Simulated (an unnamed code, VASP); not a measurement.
# Li2O in VASP and in the unnamed code

The input INCAR:

```
PREC = Accurate ; ENCUT = 650
EDIFF = 1E-6 ; ISMEAR = 0
SIGMA = 0.03 ; LREAL = False
LASPH = True ; NELM = 120
ALGO = Normal ; ISIF = 2
LWAVE = False ; LCHARG = True
LDIPOL = True ; IDIPOL = 3
DIPOL = 0.5 0.5 0.500 ; GGA = PE
LELF = True ; LVHAR = True
LVACPOTAV = True ; NBANDS = 58
GGA_COMPAT = False ; NELMDL = -8
```

Contents of KPOINTS:

```
regular mesh
0
Gamma
  8 6 1
```

POSCAR

```
Li2O
1.0
    3.2703608551      0.0000000000      0.0000000000
    0.0000000000      4.6249886658      0.0000000000
    0.0000000000      0.0000000000     23.8111091086
O Li
7 14
Direct
    0.0000000000      0.0000000000      0.2939804260
    0.5000000000      0.5000000000      0.3626515061
    0.0000000000      0.0000000000      0.4313268087
    0.5000000000      0.5000000000      0.4999978887
    0.0000000000      0.0000000000      0.5686731913
    0.5000000000      0.5000000000      0.6373442714
    0.0000000000      0.0000000000      0.7060195740
    0.5000000000      0.2500000000      0.2939804260
    0.5000000000      0.7500000000      0.2939804260
    0.0000000000      0.7500000000      0.3626515061
    0.0000000000      0.2500000000      0.3626515061
    0.5000000000      0.2500000000      0.4313268087
    0.5000000000      0.7500000000      0.4313268087
    0.0000000000      0.7500000000      0.4999978887
    0.0000000000      0.2500000000      0.4999978887
    0.5000000000      0.2500000000      0.5686731913
    0.5000000000      0.7500000000      0.5686731913
    0.0000000000      0.7500000000      0.6373442714
    0.0000000000      0.2500000000      0.6373442714
    0.5000000000      0.2500000000      0.7060195740
    0.5000000000      0.7500000000      0.7060195740
```

Input for the unnamed code:

```yaml
crystal:
  lattice:
    - [3.2703608551, 0.0, 0.0]
    - [0.0, 4.6249886658, 0.0]
    - [0.0, 0.0, 23.8111091086]
  atoms:
    - { symbol: O, position: [0.0, 0.0, 0.293980426] }
    - { symbol: Li, position: [0.5, 0.25, 0.293980426] }
    - { symbol: Li, position: [0.5, 0.75, 0.293980426] }
    - { symbol: O, position: [0.5, 0.5, 0.3626515061] }
    - { symbol: Li, position: [0.0, 0.75, 0.3626515061] }
    - { symbol: Li, position: [0.0, 0.25, 0.3626515061] }
    - { symbol: O, position: [0.0, 0.0, 0.4313268087] }
    - { symbol: Li, position: [0.5, 0.25, 0.4313268087] }
    - { symbol: Li, position: [0.5, 0.75, 0.4313268087] }
    - { symbol: O, position: [0.5, 0.5, 0.4999978887] }
    - { symbol: Li, position: [0.0, 0.75, 0.4999978887] }
    - { symbol: Li, position: [0.0, 0.25, 0.4999978887] }
    - { symbol: O, position: [0.0, 0.0, 0.5686731913] }
    - { symbol: Li, position: [0.5, 0.25, 0.5686731913] }
    - { symbol: Li, position: [0.5, 0.75, 0.5686731913] }
    - { symbol: O, position: [0.5, 0.5, 0.6373442714] }
    - { symbol: Li, position: [0.0, 0.75, 0.6373442714] }
    - { symbol: Li, position: [0.0, 0.25, 0.6373442714] }
    - { symbol: O, position: [0.0, 0.0, 0.706019574] }
    - { symbol: Li, position: [0.5, 0.25, 0.706019574] }
    - { symbol: Li, position: [0.5, 0.75, 0.706019574] }
basis:
  ecutwfc: 420
kpoints:
  mp_grid: { grid: [8, 6, 1] }
hamiltonian:
  xc: pbe
  pseudopotentials: { kind: paw, paw: { folder: soft_1 } }
scf:
  occupations: { method: gaussian, width: 0.03 }
  n_extra_bands: 13
  max_iter: 160
output:
  forces: true
  eigenvalues: true
  write_density: true
  write_potential: true
  elf: true
  volumetric_format: npy
efield:
  axis: 3
  dipole_correction: true
```

Alike in both runs: task single point; functional PBE; k mesh 8 × 6 × 1; occupations gaussian, width 0.03 eV; no spin polarisation.

|  | VASP | unnamed code |
| --- | --- | --- |
| version | VASP 6.6.1 | unnamed code |
| potentials or method | VASP PAW PBE potentials, release 64 (O, Li_sv), cutoff 650 eV | scalar-relativistic, plane waves, PAW |
| valence electrons in the cell | 84 | 84 |

```csv
,VASP,unnamed code,unnamed code less VASP
gap on the k mesh at the Fermi level (eV),3.24,3.24,-0.007
least direct gap on the mesh (eV),3.24,3.24,-0.007
rms of the force components (eV/Å),0.317,0.321,+0.0034
```

With one functional, cell and mesh, what is left measures potentials, basis and numerics. The unnamed code's warnings: xc potential rough in thin density.

Time and hardware:

|  | VASP | unnamed code |
| --- | --- | --- |
| wall time | not given | 35 s |
| run on | 1 core | 4 threads |
| processor | Intel Xeon Platinum 8259CL (Skylake/Cascade Lake) | AMD EPYC (Zen 3) |
| launch command | `mpirun -np 1 vasp_std > vasp.out` | `dft run input.yaml --threads 4 --pin off --max-ram 12288MiB --backend cpu --events-out ev --progress --plain --runs-dir out` |

Each time is that of a single run on a host shared with other jobs, which can slow it. A run may also have computed things that aren't shown. The unnamed code was a development build.
